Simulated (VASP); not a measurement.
# CoO (I4/mmm) in VASP: settings compared, part 2 of 2

VASP 6.6.1. The steps go on from the part before.

### 4 Single point, PBE+U

The input, INCAR:

```
  PREC = Accurate
  ENCUT = 520
  EDIFF = 1E-6
  ISMEAR = -1
  SIGMA = 0.05
  LREAL = F
  LASPH = T
  NELM = 150
  ALGO = Normal
  ISIF = 2
  LWAVE = F
  LCHARG = T
  LMAXMIX = 4
  LDAU = T
  LDAUTYPE = 2
  LDAUL = 2 -1
  LDAUU = 3.3 0
  LDAUJ = 0 0
  LDAUPRINT = 1
  GGA = PE
  LELF = T
  LVHAR = T
  NBANDS = 23
```

The input, KPOINTS:

```
Automatic mesh
0
Gamma
  5 10 10
```

The input, POSCAR:

```
CoO
1.0
   -3.0160000000      3.0160000000      4.2144950800
    1.5080000000     -1.5080000000      2.1072475400
    1.5080000000      1.5080000000     -2.1072475400
Co O
2 2
Direct
    0.0000000000      0.0000000000      0.0000000000
    0.5000000000      0.0000000000      0.0000000000
    0.2500000000      0.5000000000      0.0000000000
    0.7500000000      0.5000000000      0.0000000000
```

Potentials or basis: VASP PAW PBE potentials, release 64 (Co, O).

The run is started by

```bash
$ cat potpaw_PBE.64/Co/POTCAR potpaw_PBE.64/O/POTCAR > POTCAR
$ mpirun -np 1 vasp_std > vasp.out
```

OUTCAR:

```text
PREC = Accurate
   ENCUT = 520
   EDIFF = 1E-6
   ISMEAR = -1
   LREAL = F
   LASPH = T
   NELM = 150
   ISIF = 2
   GGA = PE

 ion  position               nearest neighbor table
   1  0.000  0.000  0.000-   3 2.11   4 2.11   4 2.13   3 2.13   3 2.13   4 2.13   2 3.00   2 3.00
                             2 3.00   2 3.00   2 3.02   2 3.02
   2  0.500  0.000  0.000-   4 2.11   3 2.11   4 2.13   3 2.13   4 2.13   3 2.13   1 3.00   1 3.00
                             1 3.00   1 3.00   1 3.02   1 3.02
   3  0.250  0.500  0.000-   2 2.11   1 2.11   2 2.13   1 2.13   2 2.13   1 2.13
   4  0.750  0.500  0.000-   1 2.11   2 2.11   2 2.13   1 2.13   1 2.13   2 2.13

  LATTYP: Found a base centered monoclinic cell.
 ALAT       =     5.1824921398
 B/A-ratio  =     0.5819593969
 C/A-ratio  =     1.0000000000
 COS(beta)  =    -0.3226465208

  Lattice vectors:

 A1 = (   1.5080000000,   1.5080000000,  -2.1072475400)
 A2 = (  -1.5080000000,   1.5080000000,  -2.1072475400)
 A3 = (  -0.0000000000,   3.0160000000,   4.2144950800)

Analysis of symmetry for initial positions (statically):
=====================================================================
 Subroutine PRICEL returns following result:

  LATTYP: Found a body centered tetragonal cell.
 ALAT       =     3.0160000000
 C/A-ratio  =     1.3973790053

  Lattice vectors:

 A1 = (  -1.5080000000,   1.5080000000,   2.1072475400)
 A2 = (   1.5080000000,  -1.5080000000,   2.1072475400)
 A3 = (   1.5080000000,   1.5080000000,  -2.1072475400)

   2 primitive cells build up your supercell.

 Routine SETGRP: Setting up the symmetry group for a
 base centered monoclinic supercell.

 Subroutine GETGRP returns: Found  4 space group operations
 (whereof  4 operations were pure point group operations)
 out of a pool of  4 trial point group operations.

The static configuration has the point symmetry C_2h.

Analysis of symmetry for dynamics (positions and initial velocities):
=====================================================================
 Subroutine PRICEL returns following result:

  LATTYP: Found a body centered tetragonal cell.
 ALAT       =     3.0160000000
 C/A-ratio  =     1.3973790053

  Lattice vectors:

[... 189 lines left out ...]
 -0.0000  0.9590  0.0000  0.0000 -0.0000
  0.0000  0.0000  0.3860 -0.0000  0.0000
 -0.0000  0.0000 -0.0000  0.9590  0.0000
  0.0000 -0.0000  0.0000  0.0000  0.9580

 occupancies and eigenvectors

  o =  0.3860  v = -0.0000 -0.0000  1.0000  0.0000 -0.0000  0.0000  0.0000  0.0000  0.0000  0.0000      0.0000  0.0000  0.0000  0.0000  0.0000  0.0000  0.0000  0.0000  0.0000  0.0000
  o =  0.3860  v =  0.0000  0.0000  0.0000  0.0000  0.0000 -0.0000 -0.0000  1.0000  0.0000 -0.0000      0.0000  0.0000  0.0000  0.0000  0.0000  0.0000  0.0000  0.0000  0.0000  0.0000
  o =  0.4248  v =  1.0000  0.0000  0.0000  0.0000 -0.0000  0.0000  0.0000  0.0000  0.0000  0.0000      0.0000  0.0000  0.0000  0.0000  0.0000  0.0000  0.0000  0.0000  0.0000  0.0000
  o =  0.4248  v =  0.0000  0.0000  0.0000  0.0000  0.0000  1.0000  0.0000  0.0000  0.0000 -0.0000      0.0000  0.0000  0.0000  0.0000  0.0000  0.0000  0.0000  0.0000  0.0000  0.0000
  o =  0.9580  v =  0.0000  0.0003  0.0000 -0.0000  1.0000  0.0000  0.0000  0.0000  0.0000  0.0000      0.0000  0.0000  0.0000  0.0000  0.0000  0.0000  0.0000  0.0000  0.0000  0.0000
  o =  0.9580  v =  0.0000  0.0000  0.0000  0.0000  0.0000  0.0000  0.0003  0.0000 -0.0000  1.0000      0.0000  0.0000  0.0000  0.0000  0.0000  0.0000  0.0000  0.0000  0.0000  0.0000
  o =  0.9590  v =  0.0000  0.0000  0.0000  0.0000  0.0000  0.0000  0.0000  0.0000 -1.0000 -0.0000      0.0000  0.0000  0.0000  0.0000  0.0000  0.0000  0.0000  0.0000  0.0000  0.0000
  o =  0.9590  v =  0.0000  0.0000  0.0000 -1.0000 -0.0000  0.0000  0.0000  0.0000  0.0000  0.0000      0.0000  0.0000  0.0000  0.0000  0.0000  0.0000  0.0000  0.0000  0.0000  0.0000
  o =  0.9590  v =  0.0000 -1.0000 -0.0000 -0.0000  0.0003  0.0000  0.0000  0.0000  0.0000  0.0000      0.0000  0.0000  0.0000  0.0000  0.0000  0.0000  0.0000  0.0000  0.0000  0.0000
  o =  0.9590  v =  0.0000  0.0000  0.0000  0.0000  0.0000  0.0000 -1.0000 -0.0000 -0.0000  0.0003      0.0000  0.0000  0.0000  0.0000  0.0000  0.0000  0.0000  0.0000  0.0000  0.0000

atom =   2  type =  1  l = 2

 onsite density matrix

spin component  1

  0.4248 -0.0000 -0.0000 -0.0000  0.0000
 -0.0000  0.9590  0.0000  0.0000 -0.0000
 -0.0000  0.0000  0.3860 -0.0000  0.0000
 -0.0000  0.0000 -0.0000  0.9590 -0.0000
  0.0000 -0.0000  0.0000 -0.0000  0.9580

spin component  2

  0.4248 -0.0000 -0.0000 -0.0000  0.0000
 -0.0000  0.9590  0.0000  0.0000 -0.0000
 -0.0000  0.0000  0.3860 -0.0000  0.0000
 -0.0000  0.0000 -0.0000  0.9590 -0.0000
  0.0000 -0.0000  0.0000 -0.0000  0.9580

 occupancies and eigenvectors

  o =  0.3860  v = -0.0000  0.0000 -1.0000 -0.0000  0.0000  0.0000  0.0000  0.0000  0.0000  0.0000      0.0000  0.0000  0.0000  0.0000  0.0000  0.0000  0.0000  0.0000  0.0000  0.0000
  o =  0.3860  v =  0.0000  0.0000  0.0000  0.0000  0.0000 -0.0000  0.0000 -1.0000 -0.0000  0.0000      0.0000  0.0000  0.0000  0.0000  0.0000  0.0000  0.0000  0.0000  0.0000  0.0000
  o =  0.4248  v =  1.0000  0.0000 -0.0000  0.0000 -0.0000  0.0000  0.0000  0.0000  0.0000  0.0000      0.0000  0.0000  0.0000  0.0000  0.0000  0.0000  0.0000  0.0000  0.0000  0.0000
  o =  0.4248  v =  0.0000  0.0000  0.0000  0.0000  0.0000  1.0000  0.0000 -0.0000  0.0000 -0.0000      0.0000  0.0000  0.0000  0.0000  0.0000  0.0000  0.0000  0.0000  0.0000  0.0000
  o =  0.9580  v =  0.0000  0.0003  0.0000  0.0000  1.0000  0.0000  0.0000  0.0000  0.0000  0.0000      0.0000  0.0000  0.0000  0.0000  0.0000  0.0000  0.0000  0.0000  0.0000  0.0000
  o =  0.9580  v =  0.0000  0.0000  0.0000  0.0000  0.0000  0.0000  0.0003  0.0000  0.0000  1.0000      0.0000  0.0000  0.0000  0.0000  0.0000  0.0000  0.0000  0.0000  0.0000  0.0000
  o =  0.9590  v =  0.0000  0.0000  0.0000  0.0000  0.0000  0.0000 -0.0000 -0.0000 -1.0000  0.0000      0.0000  0.0000  0.0000  0.0000  0.0000  0.0000  0.0000  0.0000  0.0000  0.0000
  o =  0.9590  v =  0.0000 -0.0000 -0.0000 -1.0000  0.0000  0.0000  0.0000  0.0000  0.0000  0.0000      0.0000  0.0000  0.0000  0.0000  0.0000  0.0000  0.0000  0.0000  0.0000  0.0000
  o =  0.9590  v =  0.0000  1.0000  0.0000 -0.0000 -0.0003  0.0000  0.0000  0.0000  0.0000  0.0000      0.0000  0.0000  0.0000  0.0000  0.0000  0.0000  0.0000  0.0000  0.0000  0.0000
  o =  0.9590  v =  0.0000  0.0000  0.0000  0.0000  0.0000  0.0000  1.0000  0.0000 -0.0000 -0.0003      0.0000  0.0000  0.0000  0.0000  0.0000  0.0000  0.0000  0.0000  0.0000  0.0000

 number of electron      30.0000012 magnetization

 Free energy of the ion-electron system (eV)
  ---------------------------------------------------
  ext. energy  EPLUGINS =         0.00000000
  ---------------------------------------------------
  free energy    TOTEN  =       -21.00280257 eV

  energy without entropy =      -20.95688567  energy(sigma->0) =      -20.97984412

 E-fermi :   8.0405     XC(G=0): -12.4308

 val. band max:        8.0351689823   @ k =  -0.4000   0.2000  -0.0000
 cond. band min:       8.0594811734   @ k =   0.2000  -0.4000   0.1000
 fundamental gap:      0.0243121911
 Fermi energy:         8.0405462861

 k-point     1 :       0.0000    0.0000    0.0000
  band No.  band energies     occupation
      1     -12.4689      2.00000
      2     -11.2674      2.00000
      3      -0.2810      2.00000
      4       2.5163      2.00000
      5       2.5241      2.00000
      6       4.5523      2.00000
[... 613 lines left out ...]
     22      17.8410      0.00000
     23      19.5371      0.00000

 [... further k-points ...]
[... 5 lines left out ...]
  --------------------------------------------------------------------------------------
  -------------------------------------------------------------------------------------
  Total       -4.3606552     -4.3607211     -4.5010156      0.0000000     -0.0000257      0.0000000
  in kB     -182.2443619   -182.2471175   -188.1104291      0.0000000     -0.0010762      0.0000000
  external PRESSURE =    -184.2006362 kB  Pullay stress =       0.0000000 kB

 VOLUME and BASIS-vectors are now :
 -----------------------------------------------------------------------------
  energy-cutoff  :      520.00
  volume of cell :       38.34
      direct lattice vectors                 reciprocal lattice vectors
    -3.016000000  3.016000000  4.214495080     0.000000000  0.165782493  0.118638174
     1.508000000 -1.508000000  2.107247540     0.331564987  0.000000000  0.237276348
     1.508000000  1.508000000 -2.107247540     0.331564987  0.331564987  0.000000000

 POSITION                                       TOTAL-FORCE (eV/Angst)
 -----------------------------------------------------------------------------------
      0.00000      0.00000      0.00000        -0.000000     -0.000000     -0.000000
     -1.50800      1.50800      2.10725         0.000000      0.000000      0.000000
      0.00000      0.00000      2.10725        -0.000000     -0.000000     -0.000000
     -1.50800      1.50800      4.21450        -0.000000     -0.000000     -0.000000
 -----------------------------------------------------------------------------------
    total drift:                                0.000000      0.000000     -0.000000

  FREE ENERGIE OF THE ION-ELECTRON SYSTEM (eV)
  ---------------------------------------------------
  free  energy   TOTEN  =       -21.0028025709 eV

  energy  without entropy=      -20.9568856748  energy(sigma->0) =      -20.97984412
```

OSZICAR:

```text
N       E                     dE             d eps       ncg     rms          rms(c)
DAV:   1     0.242214599881E+03    0.24221E+03   -0.14191E+04  6598   0.160E+03
DAV:   2     0.832849953582E+00   -0.24138E+03   -0.22041E+03  6955   0.344E+02
DAV:   3    -0.218574767945E+02   -0.22690E+02   -0.21675E+02  7676   0.123E+02
DAV:   4    -0.223422598122E+02   -0.48478E+00   -0.48332E+00  7299   0.189E+01
DAV:   5    -0.223578162575E+02   -0.15556E-01   -0.15555E-01  8474   0.315E+00    0.171E+01
DAV:   6    -0.228137984355E+02   -0.45598E+00   -0.21654E+01  8430   0.750E+01    0.182E+01
DAV:   7    -0.203313812639E+02    0.24824E+01   -0.11331E+01  7693   0.680E+01    0.679E+00
DAV:   8    -0.209232016291E+02   -0.59182E+00   -0.12098E+00  7889   0.151E+01    0.209E+00
DAV:   9    -0.210012867084E+02   -0.78085E-01   -0.18739E-01  9049   0.433E+00    0.496E-01
DAV:  10    -0.210021963087E+02   -0.90960E-03   -0.30210E-02  7437   0.270E+00    0.229E-01
DAV:  11    -0.210027421339E+02   -0.54583E-03   -0.22589E-03  7146   0.111E+00    0.501E-02
DAV:  12    -0.210027968169E+02   -0.54683E-04   -0.45323E-04  7489   0.184E-01    0.251E-02
DAV:  13    -0.210027996210E+02   -0.28040E-05   -0.42258E-05  9264   0.811E-02    0.154E-02
DAV:  14    -0.210028040209E+02   -0.44000E-05   -0.88345E-06  8937   0.375E-02    0.132E-02
DAV:  15    -0.210028023511E+02    0.16698E-05   -0.39168E-06  7686   0.433E-02    0.328E-03
DAV:  16    -0.210028025709E+02   -0.21983E-06   -0.16930E-06  4043   0.164E-02
   1 F= -.21002803E+02 E0= -.20979844E+02  d E =-.459169E-01
```

stdout:

```text
POSCAR found type information on POSCAR CoO
 POSCAR found :  2 types and       4 ions
 scaLAPACK will be used
 LDA part: xc-table for (Slater+PW92), standard interpolation
 -----------------------------------------------------------------------------
|                                                                             |
|           W    W    AA    RRRRR   N    N  II  N    N   GGGG   !!!           |
|           W    W   A  A   R    R  NN   N  II  NN   N  G    G  !!!           |
|           W    W  A    A  R    R  N N  N  II  N N  N  G       !!!           |
|           W WW W  AAAAAA  RRRRR   N  N N  II  N  N N  G  GGG   !            |
|           WW  WW  A    A  R   R   N   NN  II  N   NN  G    G                |
|           W    W  A    A  R    R  N    N  II  N    N   GGGG   !!!           |
|                                                                             |
|     Your reciprocal lattice and k-lattice belong to different lattice       |
|     classes:                                                                |
|                                                                             |
|        The reciprocal lattice is base-centered monoclinic,                  |
|        whereas your k-lattice is body-centered tetragonal.                  |
|                                                                             |
|     Results are often still useful ...                                      |
|                                                                             |
 -----------------------------------------------------------------------------

 POSCAR, INCAR and KPOINTS ok, starting setup
 FFT: planning ... GRIDC
 FFT: planning ... GRID_SOFT
 FFT: planning ... GRID
 WAVECAR not read
 entering main loop
```

It took 3.5 min on 1 thread of Intel Xeon 8259CL, shared host; peak memory 0.25 GiB.

Results:

```
Free energy            : -21.0028 eV
Pressure               : -18.4 GPa
Band gap on the k mesh : zero (bands 15 and 16 overlap by 1.13 eV)
```

Stress tensor (GPa, compression positive):
```
-18.22   0.00   0.00
  0.00 -18.22   0.00
  0.00   0.00 -18.81
```

Eigenvalues of the final occupation matrices:
```csv
site,spin,trace,eigenvalues
site 1 d,1,3.69,0.39 0.42 0.96 0.96 0.96
site 1 d,2,3.69,0.39 0.42 0.96 0.96 0.96
site 2 d,1,3.69,0.39 0.42 0.96 0.96 0.96
site 2 d,2,3.69,0.39 0.42 0.96 0.96 0.96
```

Caveat: the cell stands under tension; the run has no spin polarisation; U without spin polarisation on a metal has little footing. Spin polarisation is off, so any magnetic state and its effect on volume and gap are missing.

### 5 Summary

| level | U | gap on the mesh (eV) | pressure (GPa) |
| --- | --- | --- | --- |
| PBE | - | none | -18.2 |
| r2SCAN | - | none | -24.1 |
| PBE+U | Co d U = 3.3 eV | none | -18.4 |

Alike in all rows: task single point; potentials or basis VASP PAW PBE potentials, release 64 (Co, O); no spin polarisation; cell as given; k mesh 5 × 10 × 10; cutoff (eV) 520; smearing fermi-dirac 0.05 eV.

The pressure there spans -24.1 GPa (r2SCAN) to -18.2 GPa (PBE); a positive pressure means that this level wants a larger cell, a negative one a smaller.

Caveats: the cell stands under tension; the run has no spin polarisation; semilocal functionals often make such compounds metallic where correlation or magnetic order opens a gap, which also shifts bond lengths (at least some runs); the PAW data sets were made with another functional, which shifts forces and pressure a little (at least some runs); U without spin polarisation on a metal has little footing (at least some runs).

Total energies depend on the potentials used, so only differences within one code and one set of settings carry meaning.

The gap in the log of VASP goes by the Fermi energy; the results here count the filled bands.